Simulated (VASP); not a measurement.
# AcAs (F-43m) in VASP: notebook

The runs below take AcAs through single point, with PBE, PBEsol, LDA.

All numbers are computed with VASP 6.6.1; they aren't measurements. Logs are shortened: lines on timing, memory, paths and dates and some standing lists are left out, and cuts for length are marked.

## 1. The cell of the first run

It takes space group F-43m (No. 216, cubic). Conventional cell: a = 7.004 Å, b = 7.004 Å, c = 7.004 Å, α = 90.00°, β = 90.00°, γ = 90.00°. Within 4.0 Å of Ac (site symmetry -43m) lie 4 As at 3.03 Å. Within 4.0 Å of As (site symmetry -43m) lie 4 Ac at 3.03 Å.

## 2. Single point, PBE (42.96 Å³/atom)

INCAR

```
SYSTEM = AcAs
PREC = Accurate ; ENCUT = 500
EDIFF = 1E-6 ; ISMEAR = 0
SIGMA = 0.05 ; LREAL = .FALSE.
LASPH = .TRUE. ; NELM = 200
ALGO = Normal ; ISIF = 2
LWAVE = .FALSE. ; LCHARG = .FALSE.
GGA = PE ; NBANDS = 15
GGA_COMPAT = .FALSE. ; LMAXMIX = 6
```

KPOINTS

```
Automatic mesh
0
G
  6 6 6
  0 0 0
```

POSCAR

```
AcAs
1.0
    0.0000000000      3.5021794329      3.5021794329
    3.5021794329      0.0000000000      3.5021794329
    3.5021794329      3.5021794329      0.0000000000
Ac As
1 1
Direct
    0.0000000000      0.0000000000      0.0000000000
    0.2500000000      0.2500000000      0.2500000000
```

Potentials or basis: VASP PAW PBE potentials, release 64 (Ac, As).

Launch:

```sh
$ cat potpaw_PBE.64/Ac/POTCAR potpaw_PBE.64/As/POTCAR > POTCAR
$ mpirun -np 1 vasp_std > vasp.out
```

OUTCAR:

```text
SYSTEM = AcAs
   PREC = Accurate
   ENCUT = 500
   EDIFF = 1E-6
   ISMEAR = 0
   LREAL = .FALSE.
   LASPH = .TRUE.
   NELM = 200
   ISIF = 2
   GGA = PE

 ion  position               nearest neighbor table
   1  0.000  0.000  0.000-   2 3.03   2 3.03   2 3.03   2 3.03
   2  0.250  0.250  0.250-   1 3.03   1 3.03   1 3.03   1 3.03

  LATTYP: Found a face centered cubic cell.
 ALAT       =     7.0043588658

  Lattice vectors:

 A1 = (   0.0000000000,   3.5021794329,   3.5021794329)
 A2 = (   3.5021794329,   0.0000000000,   3.5021794329)
 A3 = (   3.5021794329,   3.5021794329,   0.0000000000)

Analysis of symmetry for initial positions (statically):
=====================================================================
 Subroutine PRICEL returns:
 Original cell was already a primitive cell.

 Routine SETGRP: Setting up the symmetry group for a
 face centered cubic supercell.

 Subroutine GETGRP returns: Found 24 space group operations
 (whereof 24 operations were pure point group operations)
 out of a pool of 48 trial point group operations.

The static configuration has the point symmetry T_d .

Analysis of symmetry for dynamics (positions and initial velocities):
=====================================================================
 Subroutine PRICEL returns:
 Original cell was already a primitive cell.

 Routine SETGRP: Setting up the symmetry group for a
 face centered cubic supercell.

 Subroutine GETGRP returns: Found 24 space group operations
 (whereof 24 operations were pure point group operations)
 out of a pool of 48 trial point group operations.

The dynamic configuration has the point symmetry T_d .

 Subroutine INISYM returns: Found 24 space group operations
 (whereof 24 operations are pure point group operations),
 and found     1 'primitive' translations

----------------------------------------------------------------------------------------

                                     Primitive cell

  volume of cell :      85.9103

  direct lattice vectors                    reciprocal lattice vectors
     0.000000000  3.502179433  3.502179433    -0.142768242  0.142768242  0.142768242
     3.502179433  0.000000000  3.502179433     0.142768242 -0.142768242  0.142768242
     3.502179433  3.502179433  0.000000000     0.142768242  0.142768242 -0.142768242

  length of vectors
     4.952829652  4.952829652  4.952829652     0.247281848  0.247281848  0.247281848

  position of ions in fractional coordinates (direct lattice)
     0.000000000  0.000000000  0.000000000
[... 74 lines left out ...]
   NFREE  =      0    steps in history (QN), initial steepest desc. (CG)
   ISIF   =      2    stress and relaxation
   ISYM   =      2    0-nonsym 1-usesym 2-fastsym
   POTIM  = 0.5000    time-step for ionic-motion
   TEBEG  =    0.0;   TEEND  =   0.0 temperature during run
   PSTRESS=    0.0 pullay stress
   NELECT =      16.0000    total number of electrons
   NUPDOWN=      -1.0000    fix difference up-down
   EMIN   =  10.00;   EMAX   =-10.00  energy-range for DOS
[... 5 lines left out ...]
     AMIX     =   0.40;   BMIX     =  1.00
     AMIX_MAG =   1.60;   BMIX_MAG =  1.00
  volume/ion in A,a.u.               =      42.96       289.88
  Fermi-wavevector in a.u.,A,eV,Ry     =   0.934903  1.766710 11.892079  0.874043
  Thomas-Fermi vector in A             =   2.061755
   LORBIT       =      0    0 simple, 1 ext, 2 COOP (PROOUT), +10 PAW based schemes
   GGA     = PE    functional components
   LHFCALC =     F    Hartree Fock is set to
   AEXX    =    0.0000 exact exchange contribution
   IVDW    =     0    specifies the selected vdW correction
   LEPSILON=     F    determine dielectric tensor
   LRPA    =     F    only Hartree local field effects (RPA)
 non-spin polarized calculation
 Gauss-broadening in eV      SIGMA  =   0.05
  energy-cutoff  :      500.00
  volume of cell :       85.91
 maximum number of plane-waves:      2202
   NGX = 19   NGY = 19   NGZ = 19

 number of electron      15.9999999 magnetization

 Free energy of the ion-electron system (eV)
  ---------------------------------------------------
  ext. energy  EPLUGINS =         0.00000000
  ---------------------------------------------------
  free energy    TOTEN  =       -10.79413191 eV

  energy without entropy =      -10.79413191  energy(sigma->0) =      -10.79413191

 E-fermi :   3.0438     XC(G=0):  -8.0921

 val. band max:        2.7123930792   @ k =  -0.3333   0.5000   0.1667
 cond. band min:       3.8226982669   @ k =   0.0000   0.0000   0.0000
 fundamental gap:      1.1103051876
 Fermi energy:         3.0437727392

 k-point     1 :       0.0000    0.0000    0.0000
  band No.  band energies     occupation
      1     -31.9258      2.00000
      2     -11.6357      2.00000
      3     -11.6357      2.00000
      4     -11.6357      2.00000
      5      -6.4356      2.00000
      6       1.5305      2.00000
      7       1.5305      2.00000
      8       1.5305      2.00000
      9       3.8227      0.00000
     10       5.9236      0.00000
     11       5.9236      0.00000
     12       7.4179      0.00000
     13       7.4179      0.00000
     14       7.4179      0.00000
[... 257 lines left out ...]
      2     -11.9814      2.00000
      3     -11.7639      2.00000
      4     -11.7323      2.00000
      5      -5.5886      2.00000
      6       1.0428      2.00000
      7       2.0593      2.00000
      8       2.7124      2.00000
      9       4.1911      0.00000
     10       5.6497      0.00000
     11       6.7867      0.00000
     12       7.0022      0.00000
     13       8.1817      0.00000
     14       8.2261      0.00000
     15       8.4758      0.00000

------------------------ aborting loop because EDIFF is reached ----------------------------------------

  FORCE on cell =-STRESS in cart. coord.  units (eV):
  Direction    XX          YY          ZZ          XY          YZ          ZX
  --------------------------------------------------------------------------------------
  -------------------------------------------------------------------------------------
  Total        0.4409942      0.4409942      0.4409942      0.0000000      0.0000000     -0.0000000
  in kB        8.2242878      8.2242878      8.2242878      0.0000000      0.0000000     -0.0000000
  external PRESSURE =       8.2242878 kB  Pullay stress =       0.0000000 kB

 VOLUME and BASIS-vectors are now :
 -----------------------------------------------------------------------------
  energy-cutoff  :      500.00
  volume of cell :       85.91
      direct lattice vectors                 reciprocal lattice vectors
     0.000000000  3.502179433  3.502179433    -0.142768242  0.142768242  0.142768242
     3.502179433  0.000000000  3.502179433     0.142768242 -0.142768242  0.142768242
     3.502179433  3.502179433  0.000000000     0.142768242  0.142768242 -0.142768242

 POSITION                                       TOTAL-FORCE (eV/Angst)
 -----------------------------------------------------------------------------------
      0.00000      0.00000      0.00000         0.000000      0.000000     -0.000000
      1.75109      1.75109      1.75109        -0.000000     -0.000000      0.000000
 -----------------------------------------------------------------------------------
    total drift:                               -0.000000     -0.000000     -0.000000

  FREE ENERGIE OF THE ION-ELECTRON SYSTEM (eV)
  ---------------------------------------------------
  free  energy   TOTEN  =       -10.7941319128 eV

  energy  without entropy=      -10.7941319128  energy(sigma->0) =      -10.79413191
```

Wall time 39 s (1 thread of AMD EPYC 7R43 (Zen 3), shared host); peak memory 0.18 GiB.

What came out:

* Free energy: -10.7941 eV
* Pressure: 0.8 GPa
* Band gap on the k mesh: 1.11 eV (least direct gap 1.48 eV)

Caveat: spin-orbit coupling is left out, which moves the levels of the heavy elements. A k mesh can miss the band edges.

## 3. Single point, PBEsol

This run uses another cell than the first one, of 43.83 Å³/atom.

INCAR

```
SYSTEM = AcAs
PREC = Accurate
ENCUT = 500
EDIFF = 1E-6
ISMEAR = 0
SIGMA = 0.05
LREAL = .False.
LASPH = .True.
NELM = 200
ALGO = Normal
ISIF = 2
LWAVE = .False.
LCHARG = .True.
GGA = PS
LELF = .True.
LVHAR = .True.
NBANDS = 15
GGA_COMPAT = .False.
LMAXMIX = 6
```

KPOINTS

```
regular mesh
0
Gamma
  6 6 6
  0 0 0
```

POSCAR

```
AcAs
1.0
    0.0000000000      3.5258435253      3.5258435253
    3.5258435253      0.0000000000      3.5258435253
    3.5258435253      3.5258435253      0.0000000000
Ac As
1 1
Direct
    0.0000000000      0.0000000000      0.0000000000
    0.2500000000      0.2500000000      0.2500000000
```

Potentials or basis: VASP PAW PBE potentials, release 64 (Ac, As).

Launch:

```sh
$ cat potpaw_PBE.64/Ac/POTCAR potpaw_PBE.64/As/POTCAR > POTCAR
$ mpirun -np 1 vasp_std > vasp.out
```

OUTCAR:

```text
SYSTEM = AcAs
   PREC = Accurate
   ENCUT = 500
   EDIFF = 1E-6
   ISMEAR = 0
   LREAL = .False.
   LASPH = .True.
   NELM = 200
   ISIF = 2
   GGA = PS

 ion  position               nearest neighbor table
   1  0.000  0.000  0.000-   2 3.05   2 3.05   2 3.05   2 3.05
   2  0.250  0.250  0.250-   1 3.05   1 3.05   1 3.05   1 3.05

  LATTYP: Found a face centered cubic cell.
 ALAT       =     7.0516870506

  Lattice vectors:

 A1 = (   0.0000000000,   3.5258435253,   3.5258435253)
 A2 = (   3.5258435253,   0.0000000000,   3.5258435253)
 A3 = (   3.5258435253,   3.5258435253,   0.0000000000)

Analysis of symmetry for initial positions (statically):
=====================================================================
 Subroutine PRICEL returns:
 Original cell was already a primitive cell.

 Routine SETGRP: Setting up the symmetry group for a
 face centered cubic supercell.

 Subroutine GETGRP returns: Found 24 space group operations
 (whereof 24 operations were pure point group operations)
 out of a pool of 48 trial point group operations.

The static configuration has the point symmetry T_d .

Analysis of symmetry for dynamics (positions and initial velocities):
=====================================================================
 Subroutine PRICEL returns:
 Original cell was already a primitive cell.

 Routine SETGRP: Setting up the symmetry group for a
 face centered cubic supercell.

 Subroutine GETGRP returns: Found 24 space group operations
 (whereof 24 operations were pure point group operations)
 out of a pool of 48 trial point group operations.

The dynamic configuration has the point symmetry T_d .

 Subroutine INISYM returns: Found 24 space group operations
 (whereof 24 operations are pure point group operations),
 and found     1 'primitive' translations

----------------------------------------------------------------------------------------

                                     Primitive cell

  volume of cell :      87.6636

  direct lattice vectors                    reciprocal lattice vectors
     0.000000000  3.525843525  3.525843525    -0.141810037  0.141810037  0.141810037
     3.525843525  0.000000000  3.525843525     0.141810037 -0.141810037  0.141810037
     3.525843525  3.525843525  0.000000000     0.141810037  0.141810037 -0.141810037

  length of vectors
     4.986295732  4.986295732  4.986295732     0.245622189  0.245622189  0.245622189

  position of ions in fractional coordinates (direct lattice)
     0.000000000  0.000000000  0.000000000
     0.250000000  0.250000000  0.250000000

  ion indices of the primitive-cell ions
   primitive index   ion index
                 1           1
                 2           2

----------------------------------------------------------------------------------------

 KPOINTS: regular mesh

Automatic generation of k-mesh.
 Grid dimensions read from file:
 generate k-points for:    6    6    6

 Generating k-lattice:

  Cartesian coordinates                     Fractional coordinates (reciprocal lattice)
    -0.023635006  0.023635006  0.023635006     0.166666667  0.000000000  0.000000000
     0.023635006 -0.023635006  0.023635006     0.000000000  0.166666667  0.000000000
     0.023635006  0.023635006 -0.023635006     0.000000000  0.000000000  0.166666667

  Length of vectors
     0.040937031  0.040937031  0.040937031

  Shift w.r.t. Gamma in fractional coordinates (k-lattice)
     0.000000000  0.000000000  0.000000000

 Subroutine IBZKPT returns following result:
 ===========================================

 Found     16 irreducible k-points:

 Following reciprocal coordinates:
            Coordinates               Weight
  0.000000  0.000000  0.000000      1.000000
  0.166667  0.000000  0.000000      8.000000
  0.333333  0.000000  0.000000      8.000000
  0.500000  0.000000  0.000000      4.000000
  0.166667  0.166667  0.000000      6.000000
  0.333333  0.166667  0.000000     24.000000
[... 8 lines left out ...]
 -0.333333  0.333333  0.166667     24.000000
 -0.333333  0.500000  0.166667     12.000000
   k-points           NKPTS =     16   k-points in BZ     NKDIM =     16   number of bands    NBANDS=     15
   number of dos      NEDOS =    301   number of ions     NIONS =      2
   total plane-waves  NPLWV =  46656
   dimension x,y,z NGX =    36 NGY =   36 NGZ =   36
   dimension x,y,z NGXF=    72 NGYF=   72 NGZF=   72
   ions per type =               1   1
   NGX,Y,Z   is equivalent  to a cutoff of  12.00, 12.00, 12.00 a.u.
   NGXF,Y,Z  is equivalent  to a cutoff of  24.01, 24.01, 24.01 a.u.
 SYSTEM =  AcAs
   PREC   = accura    normal or accurate (medium, high low for compatibility)
   ISTART =      0    job   : 0-new  1-cont  2-samecut
   ICHARG =      2    charge: 1-file 2-atom 10-const
   ISPIN  =      1    spin polarized calculation?
   LNONCOLLINEAR =      F non collinear calculations
   LSORBIT =      F    spin-orbit coupling
   LASPH  =      T    aspherical Exc in radial PAW
   ENCUT  =  500.0 eV  36.75 Ry    6.06 a.u.   9.09  9.09  9.09*2*pi/ulx,y,z
   NELM   =    200;   NELMIN=  2; NELMDL= -5     # of ELM steps
   EDIFF  = 0.1E-05   stopping-criterion for ELM
   LREAL  =      F    real-space projection
   EDIFFG = 0.1E-04   stopping-criterion for IOM
   NSW    =      0    number of steps for IOM
   IBRION =     -1    ionic relax: 0-MD 1-quasi-New 2-CG
   NFREE  =      0    steps in history (QN), initial steepest desc. (CG)
   ISIF   =      2    stress and relaxation
   ISYM   =      2    0-nonsym 1-usesym 2-fastsym
   POTIM  = 0.5000    time-step for ionic-motion
   TEBEG  =    0.0;   TEEND  =   0.0 temperature during run
   PSTRESS=    0.0 pullay stress
   NELECT =      16.0000    total number of electrons
   NUPDOWN=      -1.0000    fix difference up-down
   EMIN   =  10.00;   EMAX   =-10.00  energy-range for DOS
[... 5 lines left out ...]
     AMIX     =   0.40;   BMIX     =  1.00
     AMIX_MAG =   1.60;   BMIX_MAG =  1.00
  volume/ion in A,a.u.               =      43.83       295.79
  Fermi-wavevector in a.u.,A,eV,Ry     =   0.928628  1.754853 11.732984  0.862350
  Thomas-Fermi vector in A             =   2.054825
   LORBIT       =      0    0 simple, 1 ext, 2 COOP (PROOUT), +10 PAW based schemes
   GGA     = PS    functional components
   LHFCALC =     F    Hartree Fock is set to
   AEXX    =    0.0000 exact exchange contribution
   IVDW    =     0    specifies the selected vdW correction
   LEPSILON=     F    determine dielectric tensor
   LRPA    =     F    only Hartree local field effects (RPA)
 non-spin polarized calculation
 Gauss-broadening in eV      SIGMA  =   0.05
  energy-cutoff  :      500.00
  volume of cell :       87.66
 maximum number of plane-waves:      2252
   NGX = 19   NGY = 19   NGZ = 19

 number of electron      16.0000000 magnetization

 Free energy of the ion-electron system (eV)
  ---------------------------------------------------
  ext. energy  EPLUGINS =         0.00000000
  ---------------------------------------------------
  free energy    TOTEN  =       -11.45085682 eV

  energy without entropy =      -11.45085682  energy(sigma->0) =      -11.45085682

 E-fermi :   2.7606     XC(G=0):  -8.1803

 val. band max:        2.4564977931   @ k =  -0.3333   0.5000   0.1667
 cond. band min:       3.4431496040   @ k =   0.0000   0.0000   0.0000
 fundamental gap:      0.9866518108
 Fermi energy:         2.7606097787

 k-point     1 :       0.0000    0.0000    0.0000
  band No.  band energies     occupation
      1     -32.2272      2.00000
      2     -11.9123      2.00000
      3     -11.9123      2.00000
      4     -11.9123      2.00000
      5      -6.6594      2.00000
      6       1.3133      2.00000
      7       1.3133      2.00000
      8       1.3133      2.00000
      9       3.4431      0.00000
     10       5.6107      0.00000
     11       5.6107      0.00000
     12       7.1207      0.00000
     13       7.1207      0.00000
     14       7.1207      0.00000
     15       8.6404      0.00000
[... 253 lines left out ...]
 k-point    16 :      -0.3333    0.5000    0.1667
  band No.  band energies     occupation
      1     -32.2199      2.00000
      2     -12.2323      2.00000
      3     -12.0318      2.00000
      4     -12.0020      2.00000
      5      -5.8540      2.00000
      6       0.8023      2.00000
      7       1.8057      2.00000
      8       2.4565      2.00000
      9       3.8654      0.00000
     10       5.3294      0.00000
     11       6.4417      0.00000
     12       6.6911      0.00000
     13       7.8644      0.00000
     14       7.9454      0.00000
     15       8.1167      0.00000

------------------------ aborting loop because EDIFF is reached ----------------------------------------

  FORCE on cell =-STRESS in cart. coord.  units (eV):
  Direction    XX          YY          ZZ          XY          YZ          ZX
  --------------------------------------------------------------------------------------
  -------------------------------------------------------------------------------------
  Total       -0.7791630     -0.7791630     -0.7791630     -0.0000000     -0.0000000      0.0000000
  in kB      -14.2403225    -14.2403225    -14.2403225     -0.0000000     -0.0000000      0.0000000
  external PRESSURE =     -14.2403225 kB  Pullay stress =       0.0000000 kB

 VOLUME and BASIS-vectors are now :
 -----------------------------------------------------------------------------
  energy-cutoff  :      500.00
  volume of cell :       87.66
      direct lattice vectors                 reciprocal lattice vectors
     0.000000000  3.525843525  3.525843525    -0.141810037  0.141810037  0.141810037
     3.525843525  0.000000000  3.525843525     0.141810037 -0.141810037  0.141810037
     3.525843525  3.525843525  0.000000000     0.141810037  0.141810037 -0.141810037

 POSITION                                       TOTAL-FORCE (eV/Angst)
 -----------------------------------------------------------------------------------
      0.00000      0.00000      0.00000        -0.000000     -0.000000     -0.000000
      1.76292      1.76292      1.76292         0.000000      0.000000      0.000000
 -----------------------------------------------------------------------------------
    total drift:                               -0.000000     -0.000000      0.000000

  FREE ENERGIE OF THE ION-ELECTRON SYSTEM (eV)
  ---------------------------------------------------
  free  energy   TOTEN  =       -11.4508568218 eV

  energy  without entropy=      -11.4508568218  energy(sigma->0) =      -11.45085682
```

stdout:

```text
POSCAR found type information on POSCAR AcAs
 POSCAR found :  2 types and       2 ions
 scaLAPACK will be used
 -----------------------------------------------------------------------------
|                                                                             |
|                                                                             |
|     You enforced a specific xc type in the INCAR file but a different       |
|     I HOPE YOU KNOW WHAT YOU ARE DOING!                                     |
|                                                                             |
 -----------------------------------------------------------------------------

 LDA part: xc-table for (Slater+PW92), standard interpolation
 POSCAR, INCAR and KPOINTS ok, starting setup
 FFT: planning ... GRIDC
 FFT: planning ... GRID_SOFT
 FFT: planning ... GRID
 WAVECAR not read
 entering main loop
```

Wall time 38 s (1 thread of AMD EPYC 7R43 (Zen 3), shared host); peak memory 0.18 GiB.

What came out:

```
Free energy            : -11.4509 eV
Pressure               : -1.4 GPa
Band gap on the k mesh : 0.99 eV (least direct gap 1.41 eV)
```

Caveat: the PAW data sets were made with another functional, which shifts forces and pressure a little; spin-orbit coupling is left out, which moves the levels of the heavy elements. A k mesh can miss the band edges.

(Part 1 of 2 ends here.)
